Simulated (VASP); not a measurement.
# SnGe3Te4 (Pm) in VASP: single point with PBE

Aim: the single point of SnGe3Te4 with PBE.

Program: VASP 6.6.1. These are calculated values, not measurements. Logs are shortened: lines on timing, memory, paths and dates and some standing lists are left out, and cuts for length are marked.

## Step 1: The cell of the first run

The structure is monoclinic, space group Pm (No. 6). Conventional cell: a = 4.420 Å, b = 4.275 Å, c = 12.270 Å, α = 90.00°, β = 92.01°, γ = 90.00°. Within 4.0 Å of Sn (site symmetry m) lie 6 Te at 3.02 to 3.27 Å. Ge (site symmetry m) has 6 Te at 2.86 to 3.31 Å within 3.8 Å. Ge (site symmetry m) has 6 Te at 2.87 to 3.31 Å within 3.8 Å. Ge (site symmetry m) has 6 Te at 2.84 to 3.39 Å within 3.7 Å. Within 3.8 Å of Te (site symmetry m) lie 5 Ge at 2.86 to 3.31 Å and 1 Sn at 3.27 Å. Within 3.8 Å of Te (site symmetry m) lie 2 Ge at 2.87 to 3.39 Å and 4 Sn at 3.02 to 3.14 Å. Within 3.8 Å of Te (site symmetry m) lie 5 Ge at 2.86 to 3.31 Å and 1 Sn at 3.05 Å. Within 3.7 Å of Te (site symmetry m) lie 6 Ge at 2.84 to 3.31 Å.

## Step 2: Single point, PBE (28.96 Å³/atom)

Contents of INCAR:

```
ALGO = Normal ; EDIFF = 1E-6
ENCUT = 500 ; GGA = PE
GGA_COMPAT = False ; ISIF = 2
ISMEAR = 0 ; LASPH = True
LCHARG = False ; LREAL = False
LWAVE = False ; NBANDS = 50
NELM = 120 ; PREC = Accurate
SIGMA = 0.02
```

Contents of KPOINTS:

```
k-points
0
Gamma
  8 8 4
```

Contents of POSCAR:

```
SnGe3Te4
1.0
    4.4197609109      0.0000000000      0.0267394957
    0.0000000000      4.2749440680      0.0000000000
   -0.5043532961      0.0000000000     12.2592275167
Sn Ge Te
1 3 4
Direct
    0.0021162122      0.0000000000      0.4954828163
    0.0352943110      0.0000000000      0.9951103632
    0.5454210792      0.5000000000      0.7453579620
    0.5302309681      0.5000000000      0.2371396148
    0.9773873085      0.0000000000      0.7619392078
    0.4847137287      0.5000000000      0.5119818711
    0.9588600311      0.0000000000      0.2469119549
    0.4659763612      0.5000000000      0.0060772100
```

Potentials or basis: VASP PAW PBE potentials, release 64 (Sn_d, Ge_d, Te).

Launch:

```
cat potpaw_PBE.64/Sn_d/POTCAR potpaw_PBE.64/Ge_d/POTCAR potpaw_PBE.64/Te/POTCAR > POTCAR
mpirun -np 1 vasp_std > vasp.out
```

OUTCAR:

```text
EDIFF = 1E-6
   ENCUT = 500
   GGA = PE
   ISIF = 2
   ISMEAR = 0
   LASPH = True
   LREAL = False
   NELM = 120
   PREC = Accurate

 ion  position               nearest neighbor table
   1  0.002  0.000  0.495-   6 3.02   6 3.02   7 3.05   6 3.14   6 3.14   5 3.27
   2  0.035  0.000  0.995-   8 2.86   8 2.86   5 2.86   7 3.12
   3  0.545  0.500  0.745-   6 2.87   5 2.87   5 2.87   8 3.23
   4  0.530  0.500  0.237-   8 2.84   7 2.86   7 2.86
   5  0.977  0.000  0.762-   2 2.86   3 2.87   3 2.87   1 3.27
   6  0.485  0.500  0.512-   3 2.87   1 3.02   1 3.02   1 3.14   1 3.14
   7  0.959  0.000  0.247-   4 2.86   4 2.86   1 3.05   2 3.12
   8  0.466  0.500  0.006-   4 2.84   2 2.86   2 2.86   3 3.23

  LATTYP: Found a simple monoclinic cell.
 ALAT       =     4.4198417970
 B/A-ratio  =     0.9672165350
 C/A-ratio  =     2.7760264778
 COS(beta)  =    -0.0350604203

  Lattice vectors:

 A1 = (   4.4197609109,   0.0000000000,   0.0267394957)
 A2 = (   0.0000000000,   4.2749440680,   0.0000000000)
 A3 = (  -0.5043532961,   0.0000000000,  12.2592275167)

Analysis of symmetry for initial positions (statically):
=====================================================================
 Subroutine PRICEL returns:
 Original cell was already a primitive cell.

 Routine SETGRP: Setting up the symmetry group for a
 simple monoclinic supercell.

 Subroutine GETGRP returns: Found  2 space group operations
 (whereof  2 operations were pure point group operations)
 out of a pool of  4 trial point group operations.

The static configuration has the point symmetry C_1h.

Analysis of symmetry for dynamics (positions and initial velocities):
=====================================================================
 Subroutine PRICEL returns:
 Original cell was already a primitive cell.

 Routine SETGRP: Setting up the symmetry group for a
 simple monoclinic supercell.

 Subroutine GETGRP returns: Found  2 space group operations
 (whereof  2 operations were pure point group operations)
 out of a pool of  4 trial point group operations.

The dynamic configuration has the point symmetry C_1h.

 Subroutine INISYM returns: Found  2 space group operations
 (whereof  2 operations are pure point group operations),
 and found     1 'primitive' translations

----------------------------------------------------------------------------------------

                                     Primitive cell

  volume of cell :     231.6863

  direct lattice vectors                    reciprocal lattice vectors
     4.419760911  0.000000000  0.026739496     0.226200281  0.000000000  0.009306040
     0.000000000  4.274944068  0.000000000     0.000000000  0.233921189  0.000000000
    -0.504353296  0.000000000 12.259227517    -0.000493382  0.000000000  0.081550910

  length of vectors
     4.419841797  4.274944068 12.269597856     0.226391629  0.233921189  0.081552403

  position of ions in fractional coordinates (direct lattice)
     0.002116212  0.000000000  0.495482816
     0.035294311  0.000000000  0.995110363
     0.545421079  0.500000000  0.745357962
     0.530230968  0.500000000  0.237139615
     0.977387308  0.000000000  0.761939208
     0.484713729  0.500000000  0.511981871
     0.958860031  0.000000000  0.246911955
     0.465976361  0.500000000  0.006077210

  ion indices of the primitive-cell ions
   primitive index   ion index
                 1           1
                 2           2
                 3           3
                 4           4
                 5           5
                 6           6
                 7           7
                 8           8

----------------------------------------------------------------------------------------

 KPOINTS: k-points

Automatic generation of k-mesh.
 Grid dimensions read from file:
 generate k-points for:    8    8    4

 Generating k-lattice:

  Cartesian coordinates                     Fractional coordinates (reciprocal lattice)
     0.028275035  0.000000000  0.001163255     0.125000000  0.000000000 -0.000000000
     0.000000000  0.029240149  0.000000000     0.000000000  0.125000000  0.000000000
    -0.000123345  0.000000000  0.020387728     0.000000000  0.000000000  0.250000000

  Length of vectors
     0.028298954  0.029240149  0.020388101

  Shift w.r.t. Gamma in fractional coordinates (k-lattice)
     0.000000000  0.000000000  0.000000000

 Subroutine IBZKPT returns following result:
 ===========================================

 Found     90 irreducible k-points:

 Following reciprocal coordinates:
            Coordinates               Weight
  0.000000  0.000000  0.000000      1.000000
  0.125000  0.000000  0.000000      2.000000
  0.250000  0.000000  0.000000      2.000000
  0.375000  0.000000  0.000000      2.000000
  0.500000  0.000000  0.000000      1.000000
  0.000000  0.125000  0.000000      2.000000
[... 16 lines left out ...]
  0.250000  0.500000  0.000000      2.000000
  0.375000  0.500000  0.000000      2.000000
 [... further k-points ...]
   k-points           NKPTS =     90   k-points in BZ     NKDIM =     90   number of bands    NBANDS=     50
   number of dos      NEDOS =    301   number of ions     NIONS =      8
   total plane-waves  NPLWV =  92160
   dimension x,y,z NGX =    32 NGY =   32 NGZ =   90
   dimension x,y,z NGXF=    64 NGYF=   64 NGZF=  180
   ions per type =               1   3   4
   NGX,Y,Z   is equivalent  to a cutoff of  12.04, 12.44, 12.19 a.u.
   NGXF,Y,Z  is equivalent  to a cutoff of  24.07, 24.89, 24.39 a.u.
 SYSTEM =  unknown system
   PREC   = accura    normal or accurate (medium, high low for compatibility)
   ISTART =      0    job   : 0-new  1-cont  2-samecut
   ICHARG =      2    charge: 1-file 2-atom 10-const
   ISPIN  =      1    spin polarized calculation?
   LNONCOLLINEAR =      F non collinear calculations
   LSORBIT =      F    spin-orbit coupling
   LASPH  =      T    aspherical Exc in radial PAW
   ENCUT  =  500.0 eV  36.75 Ry    6.06 a.u.   8.06  7.79 22.37*2*pi/ulx,y,z
   NELM   =    120;   NELMIN=  2; NELMDL= -5     # of ELM steps
   EDIFF  = 0.1E-05   stopping-criterion for ELM
   LREAL  =      F    real-space projection
[... 7 lines left out ...]
   TEBEG  =    0.0;   TEEND  =   0.0 temperature during run
   PSTRESS=    0.0 pullay stress
   NELECT =      80.0000    total number of electrons
   NUPDOWN=      -1.0000    fix difference up-down
   EMIN   =  10.00;   EMAX   =-10.00  energy-range for DOS
   EFERMI =   0.00;   METHOD = LEGACY
   ISMEAR =     0;   SIGMA  =   0.02  broadening in eV -4-tet -1-fermi 0-gaus
   EFERMI_NEDOS =   21; number of points for ismear=-14 and -15
   IALGO  =     38    algorithm
   IMIX   =      4    mixing-type and parameters
     AMIX     =   0.40;   BMIX     =  1.00
     AMIX_MAG =   1.60;   BMIX_MAG =  1.00
  volume/ion in A,a.u.               =      28.96       195.44
  Fermi-wavevector in a.u.,A,eV,Ry     =   1.148519  2.170385 17.947376  1.319095
  Thomas-Fermi vector in A             =   2.285193
   LORBIT       =      0    0 simple, 1 ext, 2 COOP (PROOUT), +10 PAW based schemes
   GGA     = PE    functional components
   LHFCALC =     F    Hartree Fock is set to
   AEXX    =    0.0000 exact exchange contribution
   IVDW    =     0    specifies the selected vdW correction
   LEPSILON=     F    determine dielectric tensor
   LRPA    =     F    only Hartree local field effects (RPA)
 non-spin polarized calculation
 Gauss-broadening in eV      SIGMA  =   0.02
  energy-cutoff  :      500.00
  volume of cell :      231.69
 maximum number of plane-waves:      5908
   NGX = 17   NGY = 15   NGZ = 45

 number of electron      79.9999984 magnetization

 Free energy of the ion-electron system (eV)
  ---------------------------------------------------
  ext. energy  EPLUGINS =         0.00000000
  ---------------------------------------------------
  free energy    TOTEN  =       -30.96345306 eV

  energy without entropy =      -30.96345306  energy(sigma->0) =      -30.96345306

 E-fermi :   6.0616     XC(G=0):  -9.5475

 val. band max:        5.9767099763   @ k =   0.0000   0.5000   0.0000
 cond. band min:       6.2641686610   @ k =   0.0000   0.5000   0.0000
 fundamental gap:      0.2874586847
 Fermi energy:         6.0616154988

 k-point     1 :       0.0000    0.0000    0.0000
  band No.  band energies     occupation
      1     -18.9861      2.00000
      2     -18.9829      2.00000
      3     -18.9813      2.00000
      4     -18.9811      2.00000
      5     -18.9811      2.00000
      6     -18.9767      2.00000
[... 42 lines left out ...]
     49       9.8125      0.00000
     50      10.1470      0.00000

 k-point     2 :       0.1250    0.0000    0.0000
  band No.  band energies     occupation
      1     -18.9860      2.00000
      2     -18.9830      2.00000
      3     -18.9813      2.00000
      4     -18.9813      2.00000
      5     -18.9811      2.00000
      6     -18.9765      2.00000
[... 42 lines left out ...]
     49       9.3715      0.00000
     50       9.5223      0.00000

 k-point     3 :       0.2500    0.0000    0.0000
  band No.  band energies     occupation
      1     -18.9858      2.00000
      2     -18.9834      2.00000
      3     -18.9816      2.00000
      4     -18.9812      2.00000
      5     -18.9811      2.00000
      6     -18.9766      2.00000
[... 42 lines left out ...]
     49       9.1249      0.00000
     50       9.3344      0.00000

 k-point     4 :       0.3750    0.0000    0.0000
  band No.  band energies     occupation
      1     -18.9856      2.00000
      2     -18.9837      2.00000
      3     -18.9820      2.00000
      4     -18.9812      2.00000
      5     -18.9811      2.00000
      6     -18.9767      2.00000
[... 999 lines left out ...]
 k-point    23 :       0.2500    0.5000    0.0000
  band No.  band energies     occupation
      1     -18.9853      2.00000
      2     -18.9845      2.00000
      3     -18.9831      2.00000
      4     -18.9795      2.00000
      5     -18.9787      2.00000
      6     -18.9776      2.00000
[... 42 lines left out ...]
     49       9.4472      0.00000
     50       9.7763      0.00000

 k-point    24 :       0.3750    0.5000    0.0000
  band No.  band energies     occupation
      1     -18.9858      2.00000
      2     -18.9849      2.00000
      3     -18.9831      2.00000
      4     -18.9794      2.00000
      5     -18.9786      2.00000
      6     -18.9778      2.00000
[... 42 lines left out ...]
     49      10.7565      0.00000
     50      11.0780      0.00000

 [... further k-points ...]

------------------------ aborting loop because EDIFF is reached ----------------------------------------

  FORCE on cell =-STRESS in cart. coord.  units (eV):
  Direction    XX          YY          ZZ          XY          YZ          ZX
  --------------------------------------------------------------------------------------
  -------------------------------------------------------------------------------------
  Total        1.2820845      1.2626527      1.2730913      0.0000000      0.0000000      0.0191824
  in kB        8.8659816      8.7316055      8.8037914      0.0000000      0.0000000      0.1326518
  external PRESSURE =       8.8004595 kB  Pullay stress =       0.0000000 kB

 VOLUME and BASIS-vectors are now :
 -----------------------------------------------------------------------------
  energy-cutoff  :      500.00
  volume of cell :      231.69
      direct lattice vectors                 reciprocal lattice vectors
     4.419760911  0.000000000  0.026739496     0.226200281  0.000000000  0.009306040
     0.000000000  4.274944068  0.000000000     0.000000000  0.233921189  0.000000000
    -0.504353296  0.000000000 12.259227517    -0.000493382  0.000000000  0.081550910

 POSITION                                       TOTAL-FORCE (eV/Angst)
 -----------------------------------------------------------------------------------
     -0.24055      0.00000      6.07429        -0.001414      0.000000      0.005028
     -0.34589      0.00000     12.20023        -0.006526      0.000000      0.012571
      2.03471      2.13747      9.15210        -0.006661      0.000000      0.010408
      2.22389      2.13747      2.92133        -0.006968      0.000000      0.007123
      3.93553      0.00000      9.36692         0.007239      0.000000     -0.008113
      1.88410      2.13747      6.28946         0.000367      0.000000     -0.009482
      4.11340      0.00000      3.05259         0.007487      0.000000     -0.006946
      2.05644      2.13747      0.08696         0.006476      0.000000     -0.010589
 -----------------------------------------------------------------------------------
    total drift:                                0.000078      0.000000      0.001594

  FREE ENERGIE OF THE ION-ELECTRON SYSTEM (eV)
  ---------------------------------------------------
  free  energy   TOTEN  =       -30.9634530633 eV

  energy  without entropy=      -30.9634530633  energy(sigma->0) =      -30.96345306
```

Run time: 14 min. Hardware: 1 thread of Intel Xeon 8259CL, shared host; peak memory 0.88 GiB.

Results:

| Item | Value |
| --- | --- |
| Free energy | -30.9635 eV |
| Pressure | 0.9 GPa |
| Largest force | 0.014 eV/Å |
| Band gap on the k mesh | 0.29 eV |

Forces on the atoms (eV/Å):
```
Sn  -0.001  0.000  0.005
Ge  -0.007  0.000  0.013
Ge  -0.007  0.000  0.010
Ge  -0.007  0.000  0.007
Te   0.007  0.000 -0.008
Te   0.000  0.000 -0.009
Te   0.007  0.000 -0.007
Te   0.006  0.000 -0.011
```

Caveat: spin-orbit coupling is left out, which moves the levels of the heavy elements.
